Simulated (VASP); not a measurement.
# Si4CO7 (a cell with a defect) in VASP: settings compared, part 2 of 2

VASP 6.6.1. The steps go on from the part before.

### 4 Single point, PBEsol+D3(BJ)

Contents of INCAR:

```
ALGO = Normal
EDIFF = 1E-6
ENCUT = 520
GGA = PS
GGA_COMPAT = False
ISIF = 2
ISMEAR = -1
IVDW = 12
LASPH = True
LCHARG = False
LREAL = False
LWAVE = False
NBANDS = 43
NELM = 120
PREC = Accurate
SIGMA = 0.05
```

Contents of KPOINTS:

```
Automatic mesh
0
Gamma
  2 2 2
  0.5 0.5 0.5
```

Contents of POSCAR:

```
Si4CO7
1.0
    4.1943470000      0.0000000000      0.0000000000
    0.0000000000      4.1943470000      0.0000000000
    0.0000000000      0.0000000000      5.3570950000
Si O C
4 7 1
Direct
    0.0038990000      0.0011170000      0.0002080000
    0.0021630000      0.0042830000      0.5022750000
    0.4989450000      0.5009390000      0.2520320000
    0.5004940000      0.5040700000      0.7536550000
    0.3045900000      0.3096260000      0.9983080000
    0.6894850000      0.6896180000      0.9999730000
    0.6970090000      0.6898870000      0.4969390000
    0.1946020000      0.8064910000      0.2505160000
    0.1895900000      0.8071410000      0.7554390000
    0.8153340000      0.1965080000      0.2497160000
    0.8134550000      0.1875510000      0.7545180000
    0.3006580000      0.3028530000      0.4977950000
```

Potentials or basis: VASP PAW PBE potentials, release 64 (Si, O, C).

Command:

```sh
$ cat potpaw_PBE.64/Si/POTCAR potpaw_PBE.64/O/POTCAR potpaw_PBE.64/C/POTCAR > POTCAR
$ mpirun -np 1 vasp_std > vasp.out
```

OUTCAR:

```text
EDIFF = 1E-6
   ENCUT = 520
   GGA = PS
   ISIF = 2
   ISMEAR = -1
   IVDW = 12
   LASPH = True
   LREAL = False
   NELM = 120
   PREC = Accurate
 IVDW          = 12

 ion  position               nearest neighbor table
   1  0.004  0.001  0.000-  11 1.73   9 1.73  10 1.76   8 1.76   5 1.81   6 1.86   2 2.67   2 2.69

   2  0.002  0.004  0.502-  11 1.74  10 1.76  12 1.77   9 1.77   8 1.78   7 1.84   1 2.67   1 2.69

[... 398 lines left out ...]
  external pressure =      139.56 kB  Pullay stress =        0.00 kB

 VOLUME and BASIS-vectors are now :
 -----------------------------------------------------------------------------
  energy-cutoff  :      520.00
  volume of cell :       94.24
      direct lattice vectors                 reciprocal lattice vectors
     4.194347000  0.000000000  0.000000000     0.238416135  0.000000000  0.000000000
     0.000000000  4.194347000  0.000000000     0.000000000  0.238416135  0.000000000
     0.000000000  0.000000000  5.357095000     0.000000000  0.000000000  0.186668334

 POSITION                                       TOTAL-FORCE (eV/Angst)
 -----------------------------------------------------------------------------------
      0.01635      0.00469      0.00111         0.062773      0.070717      0.486790
      0.00907      0.01796      2.69073        -1.205268     -1.702196     -0.171764
      2.09275      2.10111      1.35016         0.691897      0.456125     -2.148444
      2.09925      2.11424      4.03740         0.174586     -0.063844      0.598211
      1.27756      1.29868      5.34803        -0.045081     -0.508884      0.356136
      2.89194      2.89250      5.35695         0.860789      0.847922      0.292949
      2.92350      2.89363      2.66215         1.356879      1.695641      0.625514
      0.81623      3.38270      1.34204         0.140435     -0.486890      0.068632
      0.79521      3.38543      4.04696         0.736146     -0.889414     -0.567663
      3.41979      0.82422      1.33775        -1.157744      0.098883      0.020086
      3.41191      0.78665      4.04202        -1.538871      0.917611     -0.367805
      1.26106      1.27027      2.66674        -0.076542     -0.435671      0.807358
 -----------------------------------------------------------------------------------
    total drift:                                0.000100      0.000104     -0.000272

  FREE ENERGIE OF THE ION-ELECTRON SYSTEM (eV)
  ---------------------------------------------------
  free  energy   TOTEN  =       -95.9167155213 eV

  energy  without entropy=      -95.9167044217  energy(sigma->0) =      -95.91670997
```

OSZICAR:

```text
N       E                     dE             d eps       ncg     rms          rms(c)
DAV:   1     0.296076738987E+03    0.29608E+03   -0.34357E+04   344   0.140E+03
DAV:   2    -0.858914821324E+02   -0.38197E+03   -0.37181E+03   428   0.310E+02
DAV:   3    -0.101504697084E+03   -0.15613E+02   -0.15529E+02   432   0.626E+01
DAV:   4    -0.101638798184E+03   -0.13410E+00   -0.13397E+00   432   0.660E+00
DAV:   5    -0.101640282669E+03   -0.14845E-02   -0.14840E-02   424   0.664E-01    0.242E+01
DAV:   6    -0.940659978644E+02    0.75743E+01   -0.25311E+01   408   0.241E+01    0.120E+01
DAV:   7    -0.936945426944E+02    0.37146E+00   -0.17097E+00   432   0.627E+00    0.458E+00
DAV:   8    -0.936399172614E+02    0.54625E-01   -0.24946E-01   432   0.247E+00    0.163E+00
DAV:   9    -0.936339220392E+02    0.59952E-02   -0.27881E-02   448   0.866E-01    0.441E-01
DAV:  10    -0.936343332282E+02   -0.41119E-03   -0.34765E-03   432   0.378E-01    0.223E-01
DAV:  11    -0.936344287378E+02   -0.95510E-04   -0.60578E-04   432   0.185E-01    0.788E-02
DAV:  12    -0.936344541904E+02   -0.25453E-04   -0.13362E-04   432   0.635E-02    0.173E-02
DAV:  13    -0.936344517705E+02    0.24199E-05   -0.24395E-05   424   0.373E-02    0.762E-03
DAV:  14    -0.936344525773E+02   -0.80684E-06   -0.42701E-06   384   0.127E-02
   1 F= -.95916716E+02 E0= -.95916710E+02  d E =-.110996E-04
```

stdout:

```text
POSCAR found type information on POSCAR SiO C
 POSCAR found :  3 types and      12 ions
 scaLAPACK will be used
 -----------------------------------------------------------------------------
|                                                                             |
|                                                                             |
|     You enforced a specific xc type in the INCAR file but a different       |
|     I HOPE YOU KNOW WHAT YOU ARE DOING!                                     |
|                                                                             |
 -----------------------------------------------------------------------------

 LDA part: xc-table for (Slater+PW92), standard interpolation
 POSCAR, INCAR and KPOINTS ok, starting setup
 FFT: planning ... GRIDC
 FFT: planning ... GRID_SOFT
 FFT: planning ... GRID
 WAVECAR not read
 entering main loop
```

Run time: 30 s. Hardware: 1 thread of Intel Xeon 8259CL, shared host; peak memory 0.21 GiB.

What came out:

* Free energy: -95.9167 eV
* Pressure: 14.0 GPa
* Largest force: 2.303 eV/Å
* Band gap on the k mesh: 1.16 eV
* Dispersion energy per atom: -0.190 eV

Forces on the atoms (eV/Å):
```
Si   0.063  0.071  0.487
Si  -1.205 -1.702 -0.172
Si   0.692  0.456 -2.148
Si   0.175 -0.064  0.598
O   -0.045 -0.509  0.356
O    0.861  0.848  0.293
O    1.357  1.696  0.626
O    0.140 -0.487  0.069
O    0.736 -0.889 -0.568
O   -1.158  0.099  0.020
O   -1.539  0.918 -0.368
C   -0.077 -0.436  0.807
```

Stress tensor (GPa, compression positive):
```
13.03  4.08 -0.92
 4.08 12.73 -0.57
-0.92 -0.57 16.11
```

Caveat: the k points lie up to 0.75 Å⁻¹ apart; the PAW data sets were made with another functional, which shifts forces and pressure a little.

### 5 Single point, PBE0

POSCAR is that of step 4.

Contents of INCAR.step1:

```
  ALGO = Normal
  EDIFF = 1E-5
  ENCUT = 520
  GGA = PE
  GGA_COMPAT = False
  ISIF = 2
  ISMEAR = -1
  LASPH = True
  LCHARG = False
  LREAL = False
  LWAVE = True
  NBANDS = 43
  NELM = 120
  PREC = Accurate
  SIGMA = 0.05
```

Contents of INCAR.step2:

```
  AEXX = 0.25
  ALGO = Normal
  EDIFF = 1E-6
  ENCUT = 520
  GGA = PE
  GGA_COMPAT = False
  ISIF = 2
  ISMEAR = -1
  ISTART = 1
  LASPH = True
  LCHARG = False
  LHFCALC = True
  LREAL = False
  LWAVE = False
  NBANDS = 43
  NELM = 120
  PREC = Accurate
  PRECFOCK = Fast
  SIGMA = 0.05
```

KPOINTS is that of step 4.

Potentials or basis: VASP PAW PBE potentials, release 64 (Si, O, C).

Command:

```sh
$ cat potpaw_PBE.64/Si/POTCAR potpaw_PBE.64/O/POTCAR potpaw_PBE.64/C/POTCAR > POTCAR
$ cp INCAR.step1 INCAR
$ mpirun -np 1 vasp_std > vasp.out
$ cp INCAR.step2 INCAR
$ mpirun -np 1 vasp_std > vasp.out
```

OUTCAR:

```text
AEXX = 0.25
   EDIFF = 1E-6
   ENCUT = 520
   GGA = PE
   ISIF = 2
   ISMEAR = -1
   ISTART = 1
   LASPH = True
   LHFCALC = True
   LREAL = False
   NELM = 120
   PREC = Accurate
   PRECFOCK = Fast

 ion  position               nearest neighbor table
   1  0.004  0.001  0.000-  11 1.73   9 1.73  10 1.76   8 1.76   5 1.81   6 1.86   2 2.67   2 2.69

   2  0.002  0.004  0.502-  11 1.74  10 1.76  12 1.77   9 1.77   8 1.78   7 1.84   1 2.67   1 2.69

   3  0.499  0.501  0.252-   7 1.74   6 1.76  12 1.77   5 1.78   8 1.81  10 1.84   4 2.67   4 2.69

   4  0.500  0.504  0.754-   6 1.72   5 1.75   7 1.78  12 1.81   9 1.82  11 1.87   3 2.67   3 2.69

   5  0.305  0.310  0.998-   4 1.75   3 1.78   1 1.81
   6  0.689  0.690  1.000-   4 1.72   3 1.76   1 1.86
   7  0.697  0.690  0.497-   3 1.74   4 1.78   2 1.84
   8  0.195  0.806  0.251-   1 1.76   2 1.78   3 1.81
   9  0.190  0.807  0.755-   1 1.73   2 1.77   4 1.82
  10  0.815  0.197  0.250-   1 1.76   2 1.76   3 1.84
  11  0.813  0.188  0.755-   1 1.73   2 1.74   4 1.87
  12  0.301  0.303  0.498-   3 1.77   2 1.77   4 1.81

  LATTYP: Found a simple tetragonal cell.
 ALAT       =     4.1943470000
 C/A-ratio  =     1.2772178840

  Lattice vectors:

 A1 = (   4.1943470000,   0.0000000000,   0.0000000000)
 A2 = (   0.0000000000,   4.1943470000,   0.0000000000)
 A3 = (   0.0000000000,   0.0000000000,   5.3570950000)

Analysis of symmetry for initial positions (statically):
=====================================================================
 Subroutine PRICEL returns:
 Original cell was already a primitive cell.

 Routine SETGRP: Setting up the symmetry group for a
 simple tetragonal supercell.

 Subroutine GETGRP returns: Found  1 space group operations
 (whereof  1 operations were pure point group operations)
 out of a pool of 16 trial point group operations.

The static configuration has the point symmetry C_1 .

Analysis of symmetry for dynamics (positions and initial velocities):
=====================================================================
 Subroutine PRICEL returns:
 Original cell was already a primitive cell.

 Routine SETGRP: Setting up the symmetry group for a
 simple tetragonal supercell.

 Subroutine GETGRP returns: Found  1 space group operations
 (whereof  1 operations were pure point group operations)
 out of a pool of 16 trial point group operations.

The dynamic configuration has the point symmetry C_1 .

 Subroutine INISYM returns: Found  1 space group operations
 (whereof  1 operations are pure point group operations),
 and found     1 'primitive' translations

----------------------------------------------------------------------------------------

                                     Primitive cell

  volume of cell :      94.2449

  direct lattice vectors                    reciprocal lattice vectors
     4.194347000  0.000000000  0.000000000     0.238416135  0.000000000  0.000000000
     0.000000000  4.194347000  0.000000000     0.000000000  0.238416135  0.000000000
[... 72 lines left out ...]
   NGX,Y,Z   is equivalent  to a cutoff of  12.68, 12.68, 12.41 a.u.
   NGXF,Y,Z  is equivalent  to a cutoff of  25.37, 25.37, 24.83 a.u.
 SYSTEM =  unknown system
   PREC   = accura    normal or accurate (medium, high low for compatibility)
   ISTART =      1    job   : 0-new  1-cont  2-samecut
   ICHARG =      0    charge: 1-file 2-atom 10-const
   ISPIN  =      1    spin polarized calculation?
   LNONCOLLINEAR =      F non collinear calculations
   LSORBIT =      F    spin-orbit coupling
   LASPH  =      T    aspherical Exc in radial PAW
   ENCUT  =  520.0 eV  38.22 Ry    6.18 a.u.   7.80  7.80  9.96*2*pi/ulx,y,z
   NELM   =    120;   NELMIN=  2; NELMDL=  0     # of ELM steps
   EDIFF  = 0.1E-05   stopping-criterion for ELM
   LREAL  =      F    real-space projection
   EDIFFG = 0.1E-04   stopping-criterion for IOM
   NSW    =      0    number of steps for IOM
   IBRION =     -1    ionic relax: 0-MD 1-quasi-New 2-CG
   NFREE  =      0    steps in history (QN), initial steepest desc. (CG)
   ISIF   =      2    stress and relaxation
   ISYM   =      3    0-nonsym 1-usesym 2-fastsym
   POTIM  = 0.5000    time-step for ionic-motion
   TEBEG  =    0.0;   TEEND  =   0.0 temperature during run
   PSTRESS=    0.0 pullay stress
   NELECT =      62.0000    total number of electrons
   NUPDOWN=      -1.0000    fix difference up-down
   EMIN   =  10.00;   EMAX   =-10.00  energy-range for DOS
   EFERMI =   0.00;   METHOD = LEGACY
   ISMEAR =    -1;   SIGMA  =   0.05  broadening in eV -4-tet -1-fermi 0-gaus
   EFERMI_NEDOS =   21; number of points for ismear=-14 and -15
   IALGO  =     38    algorithm
   IMIX   =      1    mixing-type and parameters
     AMIX     =   0.40;   BMIX     =  1.00
     AMIX_MAG =   1.60;   BMIX_MAG =  1.00
  volume/ion in A,a.u.               =       7.85        53.00
  Fermi-wavevector in a.u.,A,eV,Ry     =   1.423812  2.690615 27.582290  2.027241
  Thomas-Fermi vector in A             =   2.544370
   LORBIT       =      0    0 simple, 1 ext, 2 COOP (PROOUT), +10 PAW based schemes
   GGA     = PE    functional components
   LHFCALC =     T    Hartree Fock is set to
   PRECFOCK=fast      Normal, Fast or Accurate (Low or Medium for compatibility)
   ENCUT4O =  -1.0   cutoff for four orbital integrals eV
   NKREDX  =     1    reduce k-point grid by
   NKREDY  =     1    reduce k-point grid by
   NKREDZ  =     1    reduce k-point grid by
   AEXX    =    0.2500 exact exchange contribution
   HFSCREEN=    0.0000 screening length (either q_TF or 0.3 A-1)
   HFSCREENC=   0.0000 screening length for correlation (either q_TF or 0.3 A-1)
   ENCUTFOCK=  -1.0 apply spherical cutoff to Coloumb kernel
   IVDW    =     0    specifies the selected vdW correction
   LEPSILON=     F    determine dielectric tensor
   LRPA    =     F    only Hartree local field effects (RPA)
 non-spin polarized calculation
  energy-cutoff  :      520.00
  volume of cell :       94.24
 maximum number of plane-waves:      2535
  NGX = 18; NGY = 18; NGZ = 24

 number of electron      61.9999991 magnetization

 Free energy of the ion-electron system (eV)
  ---------------------------------------------------
  ext. energy  EPLUGINS =         0.00000000
  ---------------------------------------------------
  free energy    TOTEN  =      -115.93580745 eV

  energy without entropy =     -115.93580745  energy(sigma->0) =     -115.93580745

 E-fermi :   7.6126     XC(G=0):  -9.5881

 val. band max:        6.3394674013   @ k =   0.2500  -0.2500   0.2500
 cond. band min:       9.9282234472   @ k =   0.2500  -0.2500   0.2500
 fundamental gap:      3.5887560458
 Fermi energy:         7.6125565645

 k-point     1 :       0.2500    0.2500    0.2500
  band No.  band energies     occupation
      1     -16.7454      2.00000
      2     -15.4695      2.00000
      3     -14.8172      2.00000
      4     -14.1176      2.00000
      5     -14.0777      2.00000
      6     -13.4791      2.00000
[... 173 lines left out ...]
     42      21.5936      0.00000
     43      21.8271      0.00000

------------------------ aborting loop because EDIFF is reached ----------------------------------------

  FORCE on cell =-STRESS in cart. coord.  units (eV):
  Direction    XX          YY          ZZ          XY          YZ          ZX
  --------------------------------------------------------------------------------------
  -------------------------------------------------------------------------------------
  Total        7.7179554      7.5384589      7.9224157      3.2092503     -0.3522953     -0.5586899
  in kB      131.2063298    128.1548630    134.6821829     54.5577070     -5.9890704     -9.4978066
  external PRESSURE =     131.3477919 kB  Pullay stress =       0.0000000 kB

 VOLUME and BASIS-vectors are now :
 -----------------------------------------------------------------------------
  energy-cutoff  :      520.00
  volume of cell :       94.24
      direct lattice vectors                 reciprocal lattice vectors
     4.194347000  0.000000000  0.000000000     0.238416135  0.000000000  0.000000000
     0.000000000  4.194347000  0.000000000     0.000000000  0.238416135  0.000000000
     0.000000000  0.000000000  5.357095000     0.000000000  0.000000000  0.186668334

 POSITION                                       TOTAL-FORCE (eV/Angst)
 -----------------------------------------------------------------------------------
      0.01635      0.00469      0.00111         0.078784      0.110625      0.485232
      0.00907      0.01796      2.69073        -1.535126     -2.017485     -0.193471
      2.09275      2.10111      1.35016         0.944500      0.724585     -2.758458
      2.09925      2.11424      4.03740         0.367846      0.162788      1.194710
      1.27756      1.29868      5.34803         0.107728     -0.409749      0.364893
      2.89194      2.89250      5.35695         0.743237      0.732750      0.267596
      2.92350      2.89363      2.66215         1.187635      1.562908      0.664297
      0.81623      3.38270      1.34204         0.083280     -0.466011      0.181989
      0.79521      3.38543      4.04696         0.708230     -0.851141     -0.703887
      3.41979      0.82422      1.33775        -1.163817     -0.009144      0.139358
      3.41191      0.78665      4.04202        -1.513281      0.848444     -0.513829
      1.26106      1.27027      2.66674        -0.009016     -0.388570      0.871569
 -----------------------------------------------------------------------------------
    total drift:                                0.000852     -0.001037     -0.000456

  FREE ENERGIE OF THE ION-ELECTRON SYSTEM (eV)
  ---------------------------------------------------
  free  energy   TOTEN  =      -115.9358074491 eV

  energy  without entropy=     -115.9358074491  energy(sigma->0) =     -115.93580745
```

Run time: 7.1 min. Hardware: 1 thread of Intel Xeon 8259CL, shared host; peak memory 0.21 GiB.

Results:

| Item | Value |
| --- | --- |
| Free energy | -115.9358 eV |
| Pressure | 13.1 GPa |
| Largest force | 3.004 eV/Å |
| Band gap on the k mesh | 3.59 eV |

Forces in eV/Å, atoms in the order of the input:
```
Si   0.079  0.111  0.485
Si  -1.535 -2.017 -0.193
Si   0.945  0.725 -2.758
Si   0.368  0.163  1.195
O    0.108 -0.410  0.365
O    0.743  0.733  0.268
O    1.188  1.563  0.664
O    0.083 -0.466  0.182
O    0.708 -0.851 -0.704
O   -1.164 -0.009  0.139
O   -1.513  0.848 -0.514
C   -0.009 -0.389  0.872
```

Caveat: the k points lie up to 0.75 Å⁻¹ apart; the PAW data sets were made with another functional, which shifts forces and pressure a little.

### 6 The runs side by side

| level | smearing | grid for exact exchange (PRECFOCK) | share of exact exchange | gap on the mesh (eV) | pressure (GPa) | largest force (eV/Å) |
| --- | --- | --- | --- | --- | --- | --- |
| PBEsol | fermi-dirac 0.05 eV | - | - | 1.16 | 17.8 | 2.30 |
| RPBE | methfessel-paxton 0.05 eV | - | - | 1.25 | 28.7 | 2.30 |
| PBEsol+D3(BJ) | fermi-dirac 0.05 eV | - | - | 1.16 | 14.0 | 2.30 |
| PBE0 | fermi-dirac 0.05 eV | Fast | 0.25 | 3.59 | 13.1 | 3.00 |

Alike in all rows: task single point; potentials or basis VASP PAW PBE potentials, release 64 (Si, O, C); no spin polarisation; cell as given; k mesh 2 × 2 × 2, shifted; cutoff (eV) 520.

Caveats: all runs use coarse meshes; the PAW data sets were made with another functional, which shifts forces and pressure a little.

Absolute energies hang on the potentials; compare differences alone.
